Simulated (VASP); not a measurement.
A run of VASP 6.6.1 is set up as follows.

The input INCAR:

```
SYSTEM = Ba2SeO
PREC     = Accurate       ! precision mode
ENCUT    = 600            ! plane-wave cutoff, eV
EDIFF    = 1E-6           ! SCF threshold, eV
ISMEAR   = 0              ! smearing method
SIGMA    = 0.01           ! smearing width, eV
LREAL    = .False.        ! projectors in reciprocal space
LASPH    = .True.         ! aspherical terms in the spheres
NELM     = 120            ! most SCF steps
ALGO     = Normal         ! electronic algorithm
ISIF     = 2              ! what is computed and relaxed
LWAVE    = .False.        ! write WAVECAR
LCHARG   = .False.        ! write CHGCAR
GGA      = PE             ! functional
NBANDS   = 24             ! bands
GGA_COMPAT= .False.
```

KPOINTS

```
regular mesh
0
Gamma
  4 4 4
  0 0 0
```

The input POSCAR:

```
Ba2SeO
1.0
    4.4010517885      0.0000000000      0.0000000000
    0.0000000000      4.4010517885      0.0000000000
    0.0000000000      0.0000000000      6.2351468621
O Ba Se
1 2 1
Direct
    0.0000000000      0.0000000000      0.0000000000
    0.0000000000      0.0000000000      0.5000000000
    0.5000000000      0.5000000000      0.0000000000
    0.5000000000      0.5000000000      0.5000000000
```

Potentials or basis: VASP PAW PBE potentials, release 64 (O, Ba_sv, Se).

Command:

```console
$ cat potpaw_PBE.64/O/POTCAR potpaw_PBE.64/Ba_sv/POTCAR potpaw_PBE.64/Se/POTCAR > POTCAR
$ mpirun -np 1 vasp_std > vasp.out
```

Question: What does it give for the pressure?

Answer: 1.1 GPa.

Question: What does it give for the band gap on the k mesh?

Answer: 1.41 eV.

Caveat: spin-orbit coupling is left out, which moves the levels of the heavy elements. A k mesh can miss the band edges.

The PBE single point behind this (4 atoms in its input) took 81 s on one MPI rank of Intel Xeon (Emerald Rapids). The host was shared with other jobs.
